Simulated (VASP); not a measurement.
A run of VASP 6.6.1 is set up as follows.

The input INCAR:

```
SYSTEM = Cr
  ALGO = Normal
  EDIFF = 1E-6
  ENCUT = 500
  GGA = PS
  GGA_COMPAT = .FALSE.
  ISIF = 2
  ISMEAR = 0
  LASPH = .TRUE.
  LCHARG = .FALSE.
  LREAL = .FALSE.
  LWAVE = .FALSE.
  NBANDS = 19
  NELM = 120
  PREC = Accurate
  SIGMA = 0.1
```

KPOINTS

```
k-points
0
G
  14 14 14
  0 0 0
```

The input POSCAR:

```
Cr
1.0
    2.7272920056      0.0000000000      0.0000000000
    0.0000000000      2.7272920056      0.0000000000
    0.0000000000      0.0000000000      2.7272920056
Cr
2
Direct
    0.0000000000      0.0000000000      0.0000000000
    0.5000000000      0.5000000000      0.5000000000
```

Potentials or basis: VASP PAW PBE potentials, release 64 (Cr_pv).

Launch:

```sh
$ cat potpaw_PBE.64/Cr_pv/POTCAR > POTCAR
$ mpirun -np 1 vasp_std > vasp.out
```

Question: Estimate the pressure.

Answer: 32.1 GPa.

Question: What does it give for the band gap on the k mesh?

Answer: Zero (bands 12 and 13 overlap by 1.84 eV).

Caveat: the cell stands under pressure; the PAW data sets were made with another functional, which shifts forces and pressure a little; the run has no spin polarisation. Spin polarisation is off, so any magnetic state and its effect on volume and gap are missing.

Cost: the PBEsol single point behind this (2 atoms in its input) took 33 s of wall time on one MPI rank of Intel Xeon 8481C. The host was shared, so the time is rough.
